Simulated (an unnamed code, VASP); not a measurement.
BN in VASP and in the unnamed code

POSCAR

```
BN
1.0
    2.5439665232      0.0000000000      0.0000000000
   -1.2719832616      2.2031396355      0.0000000000
    0.0000000000      0.0000000000      4.2077449317
B N
2 2
Direct
    0.5351372151      0.2370470921      0.9997995909
    0.3333333333      0.6666666667      0.4997995909
    0.6666666667      0.3333333333      0.6252004091
    0.3333333333      0.6666666667      0.1252004091
```

Contents of INCAR.step1:

```
PREC = Accurate ; ENCUT = 520
ISMEAR = 0 ; SIGMA = 0.05
LREAL = F ; LASPH = T
NELM = 60 ; NBANDS = 16
GGA = PE ; ALGO = Normal
EDIFF = 1E-4 ; LWAVE = T
LCHARG = F
```

INCAR.step2

```
PREC = Accurate ; ENCUT = 520
EDIFF = 1E-7 ; ISMEAR = 0
SIGMA = 0.05 ; LREAL = F
LASPH = T ; NELM = 60
ALGO = Normal ; ISIF = 2
LWAVE = F ; LCHARG = T
METAGGA = R2SCAN ; LMIXTAU = T
LELF = T ; LVHAR = T
NBANDS = 16 ; ISTART = 1
```

Contents of KPOINTS:

```
Automatic mesh
0
Gamma
  12 12 6
```

Input for the unnamed code:

```yaml
crystal:
  lattice:
    - [2.5439665232, 0.0, 0.0]
    - [-1.2719832616, 2.2031396355, 0.0]
    - [0.0, 0.0, 4.2077449317]
  atoms:
    - { symbol: B, position: [0.5351372151, 0.2370470921, 0.9997995909] }
    - { symbol: B, position: [0.3333333333, 0.6666666667, 0.4997995909] }
    - { symbol: "N", position: [0.6666666667, 0.3333333333, 0.6252004091] }
    - { symbol: "N", position: [0.3333333333, 0.6666666667, 0.1252004091] }
basis:
  ecutwfc: 500
kpoints:
  mp_grid: { grid: [12, 12, 6] }
hamiltonian:
  xc: r2scan
scf:
  occupations: { method: gaussian, width: 0.05 }
output:
  forces: true
  stress: true
  eigenvalues: true
```

Alike in both runs: task single point; functional r2SCAN; k mesh 12 × 12 × 6; occupations gaussian, width 0.05 eV; no spin polarisation.

|  | VASP | unnamed code |
| --- | --- | --- |
| version | VASP 6.6.1 | unnamed code |
| potentials or method | VASP PAW PBE potentials, release 64 (B, N) | scalar-relativistic, plane waves, PAW |
| plane-wave cutoff (eV) | 520 | 500 |
| valence electrons in the cell | 16 | 16 |

```csv
,VASP,unnamed code,unnamed code less VASP
gap on the k mesh at the Fermi level (eV),4.22,4.24,+0.017
least direct gap on the mesh (eV),6.73,6.71,-0.019
pressure (GPa),12.0,11.0,-0.98
"traceless stress, the component that is largest in VASP (GPa)",-6.90,-6.90,-0.001
rms of the force components (eV/Å),2.230,2.240,+0.0106
```

VASP's potentials were made for PBE, not for r2SCAN. Atom by atom the forces differ by 0.011 eV/Å (rms over components).

Time and hardware:

- unnamed code: 28 s of wall time on 1 thread of an Arm Neoverse V2, started by `dft run input.yaml --threads 1 --pin off --max-ram 2560MiB --backend cpu --events-out ev --progress --plain --runs-dir out`.

Each run was timed once on a host shared with other jobs, which can slow it. A run may also have computed things that aren't shown. The unnamed code was a development build.
